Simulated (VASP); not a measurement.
# Al7N (P4/mmm) in VASP: single point with PBE

Aim: the single point of Al7N with PBE.

All numbers are computed with VASP 6.6.1; they aren't measurements. Logs are shortened: lines on timing, memory, paths and dates and some standing lists are left out, and cuts for length are marked.

## 1. The cell of the first run

It takes space group P4/mmm (No. 123, tetragonal). Conventional cell: a = 6.385 Å, b = 6.385 Å, c = 5.054 Å, α = 90.00°, β = 90.00°, γ = 90.00°. Within 3.3 Å of Al (site symmetry 4/mmm) lie 2 N at 2.53 Å and 8 Al at 3.19 Å. Al (site symmetry m2m) has 1 N at 1.94 Å and 1 Al at 2.57 Å within 2.6 Å. Al (site symmetry 4/mmm) has 6 Al at 2.53 to 2.57 Å within 3.3 Å. Within 3.3 Å of Al (site symmetry 4/mmm) lie 2 Al at 2.53 Å. N (site symmetry 4/mmm) has 6 Al at 1.94 to 2.53 Å within 2.6 Å.

The cell was generated, and may not be a known phase.

## 2. Single point, PBE

INCAR reads:

```
SYSTEM = Al7N
  PREC = Accurate
  ENCUT = 600
  EDIFF = 1E-6
  ISMEAR = 0
  SIGMA = 0.2
  LREAL = .FALSE.
  LASPH = .TRUE.
  NELM = 120
  ALGO = Normal
  ISIF = 2
  LWAVE = .FALSE.
  LCHARG = .FALSE.
  GGA = PE
  NBANDS = 23
  GGA_COMPAT = .FALSE.
```

KPOINTS reads:

```
Automatic mesh
0
G
  4 4 3
  0 0 0
```

POSCAR reads:

```
Al7N
1.0
    6.3846943989      0.0000000000      0.0000000000
    0.0000000000      6.3846943989      0.0000000000
    0.0000000000      0.0000000000      5.0543263679
Al N
7 1
Direct
    0.0000000000      0.0000000000      0.0000000000
    0.7848383872      0.7848383872      0.5000000000
    0.2151616128      0.2151616128      0.5000000000
    0.7848383872      0.2151616128      0.5000000000
    0.2151616128      0.7848383872      0.5000000000
    0.5000000000      0.5000000000      0.5000000000
    0.5000000000      0.5000000000      0.0000000000
    0.0000000000      0.0000000000      0.5000000000
```

Potentials or basis: VASP PAW PBE potentials, release 64 (Al, N).

The run is started by

```console
$ cat potpaw_PBE.64/Al/POTCAR potpaw_PBE.64/N/POTCAR > POTCAR
$ mpirun -np 1 vasp_std > vasp.out
```

OUTCAR:

```text
SYSTEM = Al7N
   PREC = Accurate
   ENCUT = 600
   EDIFF = 1E-6
   ISMEAR = 0
   LREAL = .FALSE.
   LASPH = .TRUE.
   NELM = 120
   ISIF = 2
   GGA = PE

 ion  position               nearest neighbor table
   1  0.000  0.000  0.000-   8 2.53   8 2.53   4 3.19   5 3.19   2 3.19   2 3.19   3 3.19   4 3.19
                             5 3.19   3 3.19
   2  0.785  0.785  0.500-   8 1.94   6 2.57   4 2.75   5 2.75   1 3.19   1 3.19
   3  0.215  0.215  0.500-   8 1.94   6 2.57   4 2.75   5 2.75   1 3.19   1 3.19
   4  0.785  0.215  0.500-   8 1.94   6 2.57   2 2.75   3 2.75   1 3.19   1 3.19
   5  0.215  0.785  0.500-   8 1.94   6 2.57   2 2.75   3 2.75   1 3.19   1 3.19
   6  0.500  0.500  0.500-   7 2.53   7 2.53   4 2.57   5 2.57   2 2.57   3 2.57
   7  0.500  0.500  0.000-   6 2.53   6 2.53
   8  0.000  0.000  0.500-   2 1.94   3 1.94   4 1.94   5 1.94   1 2.53   1 2.53

  LATTYP: Found a simple tetragonal cell.
 ALAT       =     6.3846943989
 C/A-ratio  =     0.7916316823

  Lattice vectors:

 A1 = (   6.3846943989,   0.0000000000,   0.0000000000)
 A2 = (   0.0000000000,   6.3846943989,   0.0000000000)
 A3 = (   0.0000000000,   0.0000000000,   5.0543263679)

Analysis of symmetry for initial positions (statically):
=====================================================================
 Subroutine PRICEL returns:
 Original cell was already a primitive cell.

 Routine SETGRP: Setting up the symmetry group for a
 simple tetragonal supercell.

 Subroutine GETGRP returns: Found 16 space group operations
 (whereof 16 operations were pure point group operations)
 out of a pool of 16 trial point group operations.

The static configuration has the point symmetry D_4h.

Analysis of symmetry for dynamics (positions and initial velocities):
=====================================================================
 Subroutine PRICEL returns:
 Original cell was already a primitive cell.

 Routine SETGRP: Setting up the symmetry group for a
 simple tetragonal supercell.

 Subroutine GETGRP returns: Found 16 space group operations
 (whereof 16 operations were pure point group operations)
 out of a pool of 16 trial point group operations.

The dynamic configuration has the point symmetry D_4h.

 Subroutine INISYM returns: Found 16 space group operations
 (whereof 16 operations are pure point group operations),
 and found     1 'primitive' translations

----------------------------------------------------------------------------------------

                                     Primitive cell

  volume of cell :     206.0362

  direct lattice vectors                    reciprocal lattice vectors
     6.384694399  0.000000000  0.000000000     0.156624568  0.000000000  0.000000000
     0.000000000  6.384694399  0.000000000     0.000000000  0.156624568  0.000000000
     0.000000000  0.000000000  5.054326368     0.000000000  0.000000000  0.197850302

  length of vectors
     6.384694399  6.384694399  5.054326368     0.156624568  0.156624568  0.197850302

  position of ions in fractional coordinates (direct lattice)
     0.000000000  0.000000000  0.000000000
     0.784838387  0.784838387  0.500000000
     0.215161613  0.215161613  0.500000000
     0.784838387  0.215161613  0.500000000
     0.215161613  0.784838387  0.500000000
     0.500000000  0.500000000  0.500000000
     0.500000000  0.500000000  0.000000000
     0.000000000  0.000000000  0.500000000

  ion indices of the primitive-cell ions
   primitive index   ion index
                 1           1
                 2           2
                 3           3
                 4           4
                 5           5
                 6           6
                 7           7
                 8           8

----------------------------------------------------------------------------------------

 KPOINTS: Automatic mesh

Automatic generation of k-mesh.
 Grid dimensions read from file:
 generate k-points for:    4    4    3

 Generating k-lattice:

  Cartesian coordinates                     Fractional coordinates (reciprocal lattice)
     0.039156142  0.000000000  0.000000000     0.250000000  0.000000000  0.000000000
     0.000000000  0.039156142  0.000000000     0.000000000  0.250000000  0.000000000
     0.000000000  0.000000000  0.065950101     0.000000000  0.000000000  0.333333333

  Length of vectors
     0.039156142  0.039156142  0.065950101

  Shift w.r.t. Gamma in fractional coordinates (k-lattice)
     0.000000000  0.000000000  0.000000000

 Subroutine IBZKPT returns following result:
 ===========================================

 Found     12 irreducible k-points:

 Following reciprocal coordinates:
            Coordinates               Weight
  0.000000  0.000000  0.000000      1.000000
  0.250000  0.000000  0.000000      4.000000
  0.500000  0.000000  0.000000      2.000000
  0.250000  0.250000  0.000000      4.000000
  0.500000  0.250000  0.000000      4.000000
  0.500000  0.500000  0.000000      1.000000
  0.000000  0.000000  0.333333      2.000000
  0.250000  0.000000  0.333333      8.000000
  0.500000  0.000000  0.333333      4.000000
  0.250000  0.250000  0.333333      8.000000
  0.500000  0.250000  0.333333      8.000000
  0.500000  0.500000  0.333333      2.000000
   k-points           NKPTS =     12   k-points in BZ     NKDIM =     12   number of bands    NBANDS=     23
   number of dos      NEDOS =    301   number of ions     NIONS =      8
   total plane-waves  NPLWV = 116640
   dimension x,y,z NGX =    54 NGY =   54 NGZ =   40
   dimension x,y,z NGXF=   108 NGYF=  108 NGZF=   80
   ions per type =               7   1
   NGX,Y,Z   is equivalent  to a cutoff of  14.06, 14.06, 13.16 a.u.
   NGXF,Y,Z  is equivalent  to a cutoff of  28.12, 28.12, 26.31 a.u.
 SYSTEM =  Al7N
   PREC   = accura    normal or accurate (medium, high low for compatibility)
   ISTART =      0    job   : 0-new  1-cont  2-samecut
   ICHARG =      2    charge: 1-file 2-atom 10-const
   ISPIN  =      1    spin polarized calculation?
   LNONCOLLINEAR =      F non collinear calculations
   LSORBIT =      F    spin-orbit coupling
   LASPH  =      T    aspherical Exc in radial PAW
   ENCUT  =  600.0 eV  44.10 Ry    6.64 a.u.  12.75 12.75 10.09*2*pi/ulx,y,z
   NELM   =    120;   NELMIN=  2; NELMDL= -5     # of ELM steps
   EDIFF  = 0.1E-05   stopping-criterion for ELM
   LREAL  =      F    real-space projection
   EDIFFG = 0.1E-04   stopping-criterion for IOM
   NSW    =      0    number of steps for IOM
   IBRION =     -1    ionic relax: 0-MD 1-quasi-New 2-CG
   NFREE  =      0    steps in history (QN), initial steepest desc. (CG)
   ISIF   =      2    stress and relaxation
   ISYM   =      2    0-nonsym 1-usesym 2-fastsym
   POTIM  = 0.5000    time-step for ionic-motion
   TEBEG  =    0.0;   TEEND  =   0.0 temperature during run
   PSTRESS=    0.0 pullay stress
   NELECT =      26.0000    total number of electrons
   NUPDOWN=      -1.0000    fix difference up-down
   EMIN   =  10.00;   EMAX   =-10.00  energy-range for DOS
   EFERMI =   0.00;   METHOD = LEGACY
   ISMEAR =     0;   SIGMA  =   0.20  broadening in eV -4-tet -1-fermi 0-gaus
   EFERMI_NEDOS =   21; number of points for ismear=-14 and -15
   IALGO  =     38    algorithm
   IMIX   =      4    mixing-type and parameters
     AMIX     =   0.40;   BMIX     =  1.00
     AMIX_MAG =   1.60;   BMIX_MAG =  1.00
  volume/ion in A,a.u.               =      25.75       173.80
  Fermi-wavevector in a.u.,A,eV,Ry     =   0.821142  1.551733  9.174051  0.674274
  Thomas-Fermi vector in A             =   1.932248
   LORBIT       =      0    0 simple, 1 ext, 2 COOP (PROOUT), +10 PAW based schemes
   GGA     = PE    functional components
   LHFCALC =     F    Hartree Fock is set to
   AEXX    =    0.0000 exact exchange contribution
   IVDW    =     0    specifies the selected vdW correction
   LEPSILON=     F    determine dielectric tensor
   LRPA    =     F    only Hartree local field effects (RPA)
 non-spin polarized calculation
 Gauss-broadening in eV      SIGMA  =   0.20
  energy-cutoff  :      600.00
  volume of cell :      206.04
 maximum number of plane-waves:      6890
 NGX is ok and might be reduce to    54

 number of electron      26.0000001 magnetization

 Free energy of the ion-electron system (eV)
  ---------------------------------------------------
  ext. energy  EPLUGINS =         0.00000000
  ---------------------------------------------------
  free energy    TOTEN  =       -28.97618662 eV

  energy without entropy =      -28.87640387  energy(sigma->0) =      -28.92629525

 E-fermi :   3.0466     XC(G=0):  -8.0964

 val. band max:        2.9661200648   @ k =   0.5000   0.2500   0.3333
 cond. band min:       3.0652856342   @ k =   0.5000   0.0000   0.3333
 fundamental gap:      0.0991655695
 Fermi energy:         3.0465885742

 k-point     1 :       0.0000    0.0000    0.0000
  band No.  band energies     occupation
      1     -13.1733      2.00000
      2      -4.7181      2.00000
      3      -4.1772      2.00000
      4      -4.1772      2.00000
      5      -2.2617      2.00000
      6      -0.8428      2.00000
[... 15 lines left out ...]
     22       7.3330      0.00000
     23       7.5244      0.00000

 k-point     2 :       0.2500    0.0000    0.0000
  band No.  band energies     occupation
      1     -13.1716      2.00000
      2      -4.9195      2.00000
      3      -4.1442      2.00000
      4      -3.8395      2.00000
      5      -2.2497      2.00000
      6      -1.6127      2.00000
[... 15 lines left out ...]
     22       6.3982      0.00000
     23       6.9179      0.00000

 k-point     3 :       0.5000    0.0000    0.0000
  band No.  band energies     occupation
      1     -13.1699      2.00000
      2      -5.0467      2.00000
      3      -4.1096      2.00000
      4      -3.4913      2.00000
      5      -2.2375      2.00000
      6      -2.1801      2.00000
[... 15 lines left out ...]
     22       6.1874      0.00000
     23       6.2894      0.00000

 k-point     4 :       0.2500    0.2500    0.0000
  band No.  band energies     occupation
      1     -13.1700      2.00000
      2      -4.8856      2.00000
      3      -4.2788      2.00000
      4      -3.7432      2.00000
      5      -2.2401      2.00000
      6      -1.7593      2.00000
[... 15 lines left out ...]
     22       6.3893      0.00000
     23       6.8323      0.00000

 k-point     5 :       0.5000    0.2500    0.0000
  band No.  band energies     occupation
      1     -13.1684      2.00000
      2      -4.8807      2.00000
      3      -4.2555      2.00000
      4      -3.8148      2.00000
      5      -2.2303      2.00000
      6      -1.7820      2.00000
[... 122 lines left out ...]
 k-point    10 :       0.2500    0.2500    0.3333
  band No.  band energies     occupation
      1     -13.1464      2.00000
      2      -4.5867      2.00000
      3      -4.1970      2.00000
      4      -3.5321      2.00000
      5      -3.2388      2.00000
      6      -1.5528      2.00000
[... 15 lines left out ...]
     22       7.1227      0.00000
     23       7.3093      0.00000

 k-point    11 :       0.5000    0.2500    0.3333
  band No.  band energies     occupation
      1     -13.1449      2.00000
      2      -4.6099      2.00000
      3      -4.1756      2.00000
      4      -3.5265      2.00000
      5      -3.2552      2.00000
      6      -1.5216      2.00000
[... 15 lines left out ...]
     22       7.0451      0.00000
     23       7.8126      0.00000

 k-point    12 :       0.5000    0.5000    0.3333
  band No.  band energies     occupation
      1     -13.1435      2.00000
      2      -4.2860      2.00000
      3      -4.2860      2.00000
      4      -3.9768      2.00000
      5      -3.2337      2.00000
      6      -1.4871      2.00000
[... 15 lines left out ...]
     22       6.6616      0.00000
     23       7.2747      0.00000

------------------------ aborting loop because EDIFF is reached ----------------------------------------

  FORCE on cell =-STRESS in cart. coord.  units (eV):
  Direction    XX          YY          ZZ          XY          YZ          ZX
  --------------------------------------------------------------------------------------
  -------------------------------------------------------------------------------------
  Total       -0.6561295     -0.6561295     -0.7862949      0.0000000      0.0000000      0.0000000
  in kB       -5.1021898     -5.1021898     -6.1143814      0.0000000      0.0000000      0.0000000
  external PRESSURE =      -5.4395870 kB  Pullay stress =       0.0000000 kB

 VOLUME and BASIS-vectors are now :
 -----------------------------------------------------------------------------
  energy-cutoff  :      600.00
  volume of cell :      206.04
      direct lattice vectors                 reciprocal lattice vectors
     6.384694399  0.000000000  0.000000000     0.156624568  0.000000000  0.000000000
     0.000000000  6.384694399  0.000000000     0.000000000  0.156624568  0.000000000
     0.000000000  0.000000000  5.054326368     0.000000000  0.000000000  0.197850302

 POSITION                                       TOTAL-FORCE (eV/Angst)
 -----------------------------------------------------------------------------------
      0.00000      0.00000      0.00000         0.000000      0.000000      0.000000
      5.01095      5.01095      2.52716         0.003599      0.003599      0.000000
      1.37374      1.37374      2.52716        -0.003599     -0.003599     -0.000000
      5.01095      1.37374      2.52716         0.003599     -0.003599      0.000000
      1.37374      5.01095      2.52716        -0.003599      0.003599     -0.000000
      3.19235      3.19235      2.52716         0.000000      0.000000      0.000000
      3.19235      3.19235      0.00000         0.000000      0.000000      0.000000
      0.00000      0.00000      2.52716         0.000000      0.000000      0.000000
 -----------------------------------------------------------------------------------
    total drift:                                0.000000      0.000000      0.000000

  FREE ENERGIE OF THE ION-ELECTRON SYSTEM (eV)
  ---------------------------------------------------
  free  energy   TOTEN  =       -28.9761866216 eV

  energy  without entropy=      -28.8764038690  energy(sigma->0) =      -28.92629525
```

Run time: 60 s. Hardware: 1 thread of Intel Xeon 8481C, shared host; peak memory 0.34 GiB.

Results:

```
Free energy            : -28.9762 eV
Pressure               : -0.5 GPa
Largest force          : 0.005 eV/Å
Band gap on the k mesh : zero (bands 13 and 14 overlap by 1.51 eV)
```

Forces on the atoms (eV/Å):
```
Al   0.000  0.000  0.000
Al   0.004  0.004  0.000
Al  -0.004 -0.004  0.000
Al   0.004 -0.004  0.000
Al  -0.004  0.004  0.000
Al   0.000  0.000  0.000
Al   0.000  0.000  0.000
N    0.000  0.000  0.000
```

Stress tensor (GPa, compression positive):
```
-0.51  0.00  0.00
 0.00 -0.51  0.00
 0.00  0.00 -0.61
```

Levels at points of the mesh, in eV from the Fermi level:
| k point | band 11 | band 12 | band 13 | band 14 | band 15 | band 16 |
| --- | --- | --- | --- | --- | --- | --- |
| (0.00, 0.00, 0.00) | -2.02 | -1.14 | 0.10 | 0.93 | 0.93 | 1.36 |
| (0.50, 0.00, 0.00) | -0.93 | -0.74 | -0.26 | 1.09 | 1.39 | 1.66 |
| (0.50, 0.50, 0.00) | -1.25 | 0.49 | 0.85 | 0.85 | 1.02 | 1.06 |

Caveat: the k points lie up to 0.41 Å⁻¹ apart, too coarse for converged energies and pressures of a metal.

The gap in the log of VASP goes by the Fermi energy; the results here count the filled bands.